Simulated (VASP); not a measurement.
# GaW31S63 (a cell with a defect) in VASP: single point with PBE

Aim: the single point of GaW31S63 (a cell with a defect) with PBE.

Program: VASP 6.6.1. These are calculated values, not measurements. Logs are shortened: lines on timing, memory, paths and dates and some standing lists are left out, and cuts for length are marked.

**1. The cell of the first run**

The cell holds a defect, 95 atoms: a = 12.508 Å, b = 12.508 Å, c = 12.165 Å, α = 90.00°, β = 90.00°, γ = 120.00°.

**2. Single point, PBE**

Input file INCAR:

```
  ALGO = Normal
  EDIFF = 1E-6
  ENCUT = 400
  GGA = PE
  GGA_COMPAT = F
  ISIF = 2
  ISMEAR = -1
  LASPH = T
  LCHARG = T
  LELF = T
  LREAL = Auto
  LVHAR = T
  LWAVE = F
  NBANDS = 466
  NELECT = 824.0
  NELM = 120
  PREC = Accurate
  SIGMA = 0.01
```

Input file KPOINTS:

```
k-points
0
Gamma
  1 1 1
```

Input file POSCAR:

```
GaW31S63
1.0
   12.5083326200     -0.0000001127      0.0000000000
   -6.2541662124     10.8325338614      0.0000000000
    0.0000000000      0.0000000000     12.1647637100
W S Ga
31 63 1
Direct
    0.0831035748      0.1663637354      0.2499779501
    0.1673378435      0.0847266808      0.7485193418
    0.0833078901      0.4166367445      0.2501080118
    0.1643856399      0.3295334395      0.7523813536
    0.0832351463      0.6664700127      0.2503539923
    0.1605691532      0.5809640706      0.7527960186
    0.0831696944      0.9163793886      0.2501633061
    0.1661555443      0.8336534438      0.7490904139
    0.3332248228      0.1663660953      0.2499759478
    0.4155054643      0.0833182093      0.7468860960
    0.3332592997      0.4165532307      0.2500566951
    0.4151088858      0.3295568163      0.7523527212
    0.3329589008      0.6665315720      0.2503147894
    0.3332023291      0.9165252090      0.2503131048
    0.4144017397      0.8353465845      0.7500815271
    0.5829821593      0.1663498217      0.2501559364
    0.6655996527      0.0812172393      0.7474763894
    0.5832918063      0.4166337501      0.2501069415
    0.6655264410      0.3320102153      0.7484104103
    0.5835343554      0.6665273983      0.2503149074
    0.6703531347      0.5809919889      0.7527685591
    0.5830583514      0.9161582548      0.2504104212
    0.6709522518      0.8353633129      0.7500646912
    0.8333284782      0.1663497024      0.2501564407
    0.9177815781      0.0833219953      0.7468922465
    0.8332176068      0.4164846486      0.2501663827
    0.9164287963      0.3320018962      0.7484212500
    0.8331933391      0.6664678078      0.2503518382
    0.9167031559      0.5834632373      0.7493186824
    0.8332836348      0.9165240397      0.2503119236
    0.9174563368      0.8336636184      0.7490850143
    0.0869719913      0.1695264411      0.6185457321
    0.1665200674      0.0830749730      0.1203313918
    0.0821956963      0.1666772329      0.8796473241
    0.1666870004      0.0834034470      0.3795323522
    0.0879407340      0.4161100970      0.6209926344
    0.1666336375      0.3332122599      0.1202330073
    0.0812383620      0.4142748434      0.8800962316
    0.1665974470      0.3331267157      0.3795632385
    0.0825230493      0.6656502406      0.6203995445
    0.1664419369      0.5833268385      0.1205620926
    0.0810324253      0.6676056716      0.8802752843
    0.1664999934      0.5830709598      0.3799968732
    0.0835829251      0.9172053540      0.6192470784
    0.1666081671      0.8330522042      0.1206010421
    0.0840067368      0.9180681656      0.8783794568
    0.1666278095      0.8331991468      0.3798558192
    0.3325016403      0.1695177946      0.6185478208
    0.4164626829      0.0830088463      0.1203928950
    0.3344494155      0.1666953951      0.8796329720
    0.4164151425      0.0832356936      0.3798244083
    0.4165445293      0.3332142763      0.1202312981
    0.3406244459      0.4313401727      0.8580808995
    0.4164931248      0.3331260726      0.3795626543
    0.3276241064      0.6591149042      0.6238524800
    0.4166440296      0.5833269139      0.1207708262
    0.3256626477      0.6716936689      0.8870710615
    0.4164962141      0.5830290094      0.3797996972
    0.3320352030      0.9159974867      0.6184319310
    0.4164216482      0.8332274825      0.1207178836
    0.3329584387      0.9191468290      0.8786002814
    0.4163120686      0.8330303681      0.3801022628
    0.5830243787      0.1658758973      0.6184483659
    0.6663631399      0.0827628057      0.1207038638
    0.5830338874      0.1653217173      0.8770842093
    0.6664584996      0.0829573830      0.3796546538
    0.5781309006      0.4161345342      0.6209799391
    0.6664854959      0.3331507073      0.1205746850
    0.5829875732      0.4142950118      0.8800679958
    0.6664303648      0.3331322463      0.3796412864
    0.5815230349      0.6591980692      0.6238056132
    0.6668446490      0.5833236190      0.1205563834
    0.5960017582      0.6717125626      0.8870525105
    0.6665329325      0.5830675699      0.3799971637
    0.5813120393      0.9126495375      0.6204724238
    0.6667594118      0.8332227069      0.1207129457
    0.5830476356      0.9161087031      0.8780474527
    0.6666747117      0.8330270071      0.3801035422
    0.8328258315      0.1658798148      0.6184464711
    0.9165089857      0.0830102922      0.1203918369
    0.8322504132      0.1653157834      0.8770955836
    0.9167798269      0.0832331046      0.3798243524
    0.8331947992      0.4164179334      0.6193675657
    0.9166261438      0.3331547499      0.1205786044
    0.8322575340      0.4145713191      0.8776630769
    0.9166627742      0.3331381199      0.3796403807
    0.8331067726      0.6656671795      0.6203877345
    0.9165437360      0.5831238038      0.1206984031
    0.8365186636      0.6676158180      0.8802689889
    0.9164507117      0.5829410505      0.3797481359
    0.8339648643      0.9160371357      0.6184150894
    0.9164041178      0.8330518407      0.1205972653
    0.8361643693      0.9191559282      0.8786121677
    0.9165297923      0.8331971810      0.3798566989
    0.4363621406      0.6227205497      0.7609177849
```

Potentials or basis: VASP PAW PBE potentials, release 64 (W_sv, S, Ga_d).

On the command line:

```console
cat potpaw_PBE.64/W_sv/POTCAR potpaw_PBE.64/S/POTCAR potpaw_PBE.64/Ga_d/POTCAR > POTCAR
mpirun -np 1 vasp_gam > vasp.out
```

OUTCAR:

```text
EDIFF = 1E-6
   ENCUT = 400
   GGA = PE
   ISIF = 2
   ISMEAR = -1
   LASPH = T
   LREAL = Auto
   NELECT = 824.0
   NELM = 120
   PREC = Accurate

 ion  position               nearest neighbor table
   1  0.083  0.166  0.250-  35 2.40  82 2.40  80 2.40  39 2.40  33 2.40  37 2.40  24 3.12  30 3.12
                             7 3.13   9 3.13   3 3.13  11 3.13
   2  0.167  0.085  0.749-  48 2.39  32 2.39  46 2.40  44 2.40  34 2.41  50 2.41   4 3.08  12 3.08
                            25 3.11  10 3.11  31 3.13   8 3.13
   3  0.083  0.417  0.250-  86 2.40  84 2.40  41 2.40  39 2.40  43 2.40  37 2.40  13 3.12   5 3.13
                            11 3.13  26 3.13  24 3.13   1 3.13
   4  0.164  0.330  0.752-  53 2.31  34 2.35  32 2.38  36 2.38  38 2.39   2 3.08  25 3.08  27 3.12
                            12 3.14   6 3.17
   5  0.083  0.666  0.250-  41 2.40  90 2.40  47 2.40  43 2.40  45 2.40  88 2.40  13 3.12   3 3.13
                             7 3.13  26 3.13  14 3.13  28 3.13
   6  0.161  0.581  0.753-  42 2.38  38 2.38  40 2.39  55 2.40  36 2.40  57 2.42  29 3.07  27 3.08
                             8 3.13   4 3.17  15 3.18
   7  0.083  0.916  0.250-  45 2.40  47 2.40  94 2.40  92 2.40  35 2.40  33 2.40   5 3.13  28 3.13
                            30 3.13  14 3.13   1 3.13   9 3.13
   8  0.166  0.834  0.749-  46 2.39  44 2.39  61 2.40  59 2.40  40 2.40  42 2.40  15 3.09  31 3.11
                            10 3.12  29 3.12   6 3.13   2 3.13
   9  0.333  0.166  0.250-  35 2.40  51 2.40  49 2.40  54 2.40  33 2.40  52 2.40  16 3.12  14 3.12
                             7 3.13   1 3.13  18 3.13  11 3.13
  10  0.416  0.083  0.747-  59 2.39  61 2.39  63 2.39  50 2.40  48 2.41  65 2.41  12 3.08  15 3.10
                             2 3.11  19 3.12   8 3.12  17 3.14
  11  0.333  0.417  0.250-  56 2.40  54 2.40  39 2.40  58 2.40  37 2.40  52 2.40  18 3.13   3 3.13
                            20 3.13  13 3.13   9 3.13   1 3.13
  12  0.415  0.330  0.752-  53 2.31  50 2.35  48 2.38  67 2.38  69 2.39   2 3.08  10 3.08  19 3.12
                             4 3.14  21 3.17
  13  0.333  0.667  0.250-  43 2.40  41 2.40  62 2.40  60 2.40  56 2.40  58 2.40   5 3.12   3 3.12
                            22 3.13  14 3.13  11 3.13  20 3.13
  14  0.333  0.917  0.250-  60 2.40  47 2.40  51 2.40  45 2.40  62 2.40  49 2.40  16 3.12   9 3.12
                            13 3.13   7 3.13   5 3.13  22 3.13
  15  0.414  0.835  0.750-  61 2.38  59 2.38  75 2.40  77 2.40  57 2.43  55 2.45  95 2.81   8 3.09
                            10 3.10  17 3.11   6 3.18  23 3.21
  16  0.583  0.166  0.250-  51 2.40  70 2.40  49 2.40  66 2.40  68 2.40  64 2.40   9 3.12  14 3.12
                            18 3.13  26 3.13  22 3.13  24 3.13
  17  0.666  0.081  0.747-  75 2.39  77 2.39  81 2.40  79 2.40  63 2.40  65 2.40  23 3.11  15 3.11
                            27 3.14  19 3.14  25 3.14  10 3.14
  18  0.583  0.417  0.250-  70 2.40  68 2.40  72 2.40  54 2.40  74 2.40  52 2.40  20 3.12  28 3.13
                            11 3.13  26 3.13  16 3.13   9 3.13
  19  0.666  0.332  0.748-  65 2.39  85 2.39  63 2.40  69 2.40  83 2.40  67 2.42  21 3.09  12 3.12
                            10 3.12  17 3.14  27 3.14  29 3.14
  20  0.584  0.667  0.250-  74 2.40  72 2.40  78 2.40  76 2.40  56 2.40  58 2.40  28 3.12  18 3.12
                            22 3.13  30 3.13  11 3.13  13 3.13
[... 403 lines left out ...]
     AMIX     =   0.40;   BMIX     =  1.00
     AMIX_MAG =   1.60;   BMIX_MAG =  1.00
  volume/ion in A,a.u.               =      17.35       117.09
  Fermi-wavevector in a.u.,A,eV,Ry     =   1.299290  2.455303 22.968746  1.688155
  Thomas-Fermi vector in A             =   2.430564
   LORBIT       =      0    0 simple, 1 ext, 2 COOP (PROOUT), +10 PAW based schemes
   GGA     = PE    functional components
   LHFCALC =     F    Hartree Fock is set to
   AEXX    =    0.0000 exact exchange contribution
   IVDW    =     0    specifies the selected vdW correction
   LEPSILON=     F    determine dielectric tensor
   LRPA    =     F    only Hartree local field effects (RPA)
 non-spin polarized calculation
  energy-cutoff  :      400.00
  volume of cell :     1648.29
 maximum number of plane-waves:     15029
 NGX is ok and might be reduce to    84
   NGX = 41   NGY = 41   NGZ = 39

 number of electron     824.0000051 magnetization

 Free energy of the ion-electron system (eV)
  ---------------------------------------------------
  ext. energy  EPLUGINS =         0.00000000
  ---------------------------------------------------
  free energy    TOTEN  =      -742.15912028 eV

  energy without entropy =     -742.15890934  energy(sigma->0) =     -742.15901481

 E-fermi :   7.5790     XC(G=0): -11.0605

 val. band max:        7.5053076086   @ k =   0.0000   0.0000   0.0000
 cond. band min:       7.6526885258   @ k =   0.0000   0.0000   0.0000
 fundamental gap:      0.1473809173
 Fermi energy:         7.5789980674

 k-point     1 :       0.0000    0.0000    0.0000
  band No.  band energies     occupation
      1     -66.9142      2.00000
      2     -66.9096      2.00000
      3     -66.9088      2.00000
      4     -66.9041      2.00000
      5     -66.9027      2.00000
      6     -66.8946      2.00000
[... 416 lines left out ...]
    423       9.1696      0.00000
    424       9.2389      0.00000
 [bands above 424 left out]

------------------------ aborting loop because EDIFF is reached ----------------------------------------

  FORCE on cell =-STRESS in cart. coord.  units (eV):
  Direction    XX          YY          ZZ          XY          YZ          ZX
  --------------------------------------------------------------------------------------
  -------------------------------------------------------------------------------------
  Total       71.0230375     67.6493848     32.8017711      0.0177810      0.4687057      0.0054196
  in kB       69.0361673     65.7568926     31.8841412      0.0172836      0.4555936      0.0052680
  external PRESSURE =      55.5590670 kB  Pullay stress =       0.0000000 kB

 VOLUME and BASIS-vectors are now :
 -----------------------------------------------------------------------------
  energy-cutoff  :      400.00
  volume of cell :     1648.29
      direct lattice vectors                 reciprocal lattice vectors
    12.508332620 -0.000000113  0.000000000     0.079946707  0.046157252  0.000000000
    -6.254166212 10.832533861  0.000000000     0.000000001  0.092314505  0.000000000
     0.000000000  0.000000000 12.164763710     0.000000000  0.000000000  0.082204638

 POSITION                                       TOTAL-FORCE (eV/Angst)
 -----------------------------------------------------------------------------------
     -0.00098      1.80214      3.04092        -0.000178      0.001098     -0.000840
      1.56322      0.91780      9.10556        -0.000146     -0.003603      0.000616
     -1.56367      4.51323      3.04250         0.000134     -0.001396      0.000671
     -0.00477      3.56968      9.15254        -0.012183      0.004419      0.007141
     -3.12708      7.21956      3.04550         0.001424     -0.001471      0.001465
     -1.62499      6.29331      9.15759         0.000510     -0.000689      0.001231
[... 87 lines left out ...]
      6.25331      9.02564      4.62087         0.000292      0.000097      0.001419
      1.56356      6.74564      9.25639         0.000172     -0.009812     -0.015814
 -----------------------------------------------------------------------------------
    total drift:                               -0.002986     -0.032797      0.002186

  FREE ENERGIE OF THE ION-ELECTRON SYSTEM (eV)
  ---------------------------------------------------
  free  energy   TOTEN  =      -742.1591202767 eV

  energy  without entropy=     -742.1589093447  energy(sigma->0) =     -742.15901481
```

Run time: 38 min. Hardware: 1 thread of Intel Xeon 8259CL, shared host; peak memory 1.1 GiB.

Results:

```
Free energy   : -742.1591 eV
Largest force : 0.019 eV/Å
```

Forces in eV/Å, atoms in the order of the input:
```
W    0.000  0.001 -0.001
W    0.000 -0.004  0.001
W    0.000 -0.001  0.001
W   -0.012  0.004  0.007
W    0.001 -0.001  0.001
W    0.001 -0.001  0.001
W    0.000 -0.001  0.000
W   -0.002 -0.003  0.000
W    0.000  0.000 -0.001
W    0.000 -0.001  0.002
W    0.000  0.001  0.001
W    0.010  0.002  0.011
W    0.000 -0.001  0.002
W    0.001 -0.002  0.002
W   -0.010 -0.003  0.008
W    0.000 -0.001  0.001
W   -0.002 -0.002  0.002
W   -0.001 -0.001  0.000
W    0.003  0.002  0.003
W    0.000 -0.001  0.002
W    0.002 -0.001  0.002
W    0.001  0.001  0.001
W    0.005 -0.002  0.009
W    0.000 -0.001  0.000
W    0.000 -0.001  0.002
W    0.001 -0.002  0.000
W   -0.003  0.001  0.003
W   -0.002 -0.001  0.002
W    0.002  0.002 -0.001
W   -0.002 -0.002  0.002
W    0.004 -0.002  0.000
S    0.003 -0.007 -0.008
S    0.000  0.000  0.003
S    0.004  0.000 -0.004
S    0.000  0.000  0.001
S   -0.003  0.002 -0.009
S    0.001  0.001  0.002
S    0.002 -0.002 -0.002
S    0.002  0.001  0.002
S   -0.002  0.002 -0.006
S    0.001  0.001  0.002
S   -0.003  0.001 -0.001
S    0.000  0.000  0.001
S    0.000  0.002 -0.009
S    0.000  0.001  0.003
S    0.001 -0.001  0.004
S    0.000  0.000  0.002
S   -0.002 -0.006 -0.008
S    0.000  0.000  0.002
S   -0.004  0.000 -0.006
S    0.000  0.000  0.002
S   -0.001  0.000  0.002
S    0.003  0.006  0.013
S   -0.001  0.001  0.002
S   -0.003  0.004 -0.006
S    0.000  0.000  0.004
S   -0.006  0.004 -0.003
S    0.000  0.000  0.002
S   -0.006  0.001 -0.007
S    0.000 -0.001  0.002
S   -0.005  0.002 -0.001
S    0.000 -0.001  0.002
S   -0.001  0.000 -0.005
S    0.000 -0.001  0.002
S    0.000  0.001 -0.005
S    0.000  0.000  0.001
S    0.003  0.001 -0.010
S    0.000  0.001  0.003
S   -0.002 -0.002 -0.002
S    0.000  0.001  0.002
S    0.002  0.003 -0.005
S    0.000  0.001  0.003
S    0.007  0.003 -0.002
S    0.000  0.000  0.001
S    0.000  0.002 -0.006
S    0.001  0.000  0.004
S    0.000 -0.002 -0.004
S    0.001 -0.001  0.001
S    0.001  0.001 -0.004
S    0.000  0.000  0.003
S    0.000  0.001 -0.005
S    0.000  0.001  0.002
S   -0.001  0.002 -0.006
S    0.000  0.000  0.003
S    0.000  0.000  0.000
S    0.000  0.000  0.002
S    0.001  0.002 -0.006
S    0.000  0.000  0.002
S    0.003  0.000 -0.002
S    0.000  0.000  0.003
S    0.006  0.000 -0.008
S    0.000  0.001  0.003
S    0.005  0.002 -0.002
S    0.000  0.000  0.001
Ga   0.000 -0.010 -0.016
```

Levels at points of the mesh, in eV from the Fermi level:
```csv
k point,band 410,band 411,band 412,band 413,band 414,band 415
"(0.00, 0.00, 0.00)",-0.46,-0.27,-0.07,0.07,0.53,1.14
```

Caveat: the k points lie up to 0.58 Å⁻¹ apart; the cell carries a net charge on a neutralising background, which shifts energy and pressure; the cell is charged against a uniform background, so pressure and absolute levels hang on convention; spin-orbit coupling is left out, which moves the levels of the heavy elements.
